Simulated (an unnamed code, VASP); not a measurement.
**Mg3NiS4 in VASP and in the unnamed code**

```xyz
8
Lattice="-2.5662 2.5662 5.0735 2.5662 -2.5662 5.0735 2.5662 2.5662 -5.0735" Properties=species:S:1:pos:R:3 pbc="T T T"
Mg    0.0000    2.5662    2.5367
Mg    2.5662    0.0000    2.5367
Mg    0.0000    0.0000    5.0735
Ni    0.0000    0.0000    0.0000
S     0.0000    2.5662    0.0000
S     2.5662    0.0000    0.0000
S     0.0000    0.0000    2.3383
S     0.0000    0.0000    7.8087
```

Alike in both runs: functional PBE; k mesh 10 × 10 × 10; occupations gaussian, width 0.1 eV; no spin polarisation.

The unnamed code relaxed the structure, and its values are those at the end. VASP's run is a single point on that final structure, the one shown.

|  | VASP | unnamed code |
| --- | --- | --- |
| version | VASP 6.6.1 | unnamed code |
| potentials or method | VASP PAW PBE potentials, release 64 (Mg, Ni, S), cutoff 600 eV | scalar-relativistic, plane waves, PAW |
| valence electrons in the cell | 40 | 72 |

|  | VASP | unnamed code | unnamed code less VASP |
| --- | --- | --- | --- |
| gap on the k mesh at the Fermi level (eV) | none | none | - |
| pressure (GPa) | -0.2 | 0.0 | +0.21 |
| rms of the force components (eV/Å) | 0.009 | 0.002 | -0.0068 |

A gap of «none» marks a metal or a gap that the smearing closes. The functional is the same, so the differences come from potentials, cutoffs and numerics. VASP's potentials hold 40 valence electrons a cell and the unnamed code's 72, so a difference there can come from the potentials and not from the codes.

Run times:

- unnamed code: 216 s of wall time on 1 thread of an Intel Xeon at 2.5 GHz (Skylake/Cascade Lake), started by `dft run input.yaml --threads 1 --pin off --max-ram 2560MiB --backend cpu --events-out ev --progress --plain --runs-dir out`.

Each time is that of a single run on a shared host, so it is rough. The unnamed code's time covers its whole relaxation, of 3 steps. The unnamed code was a development build.
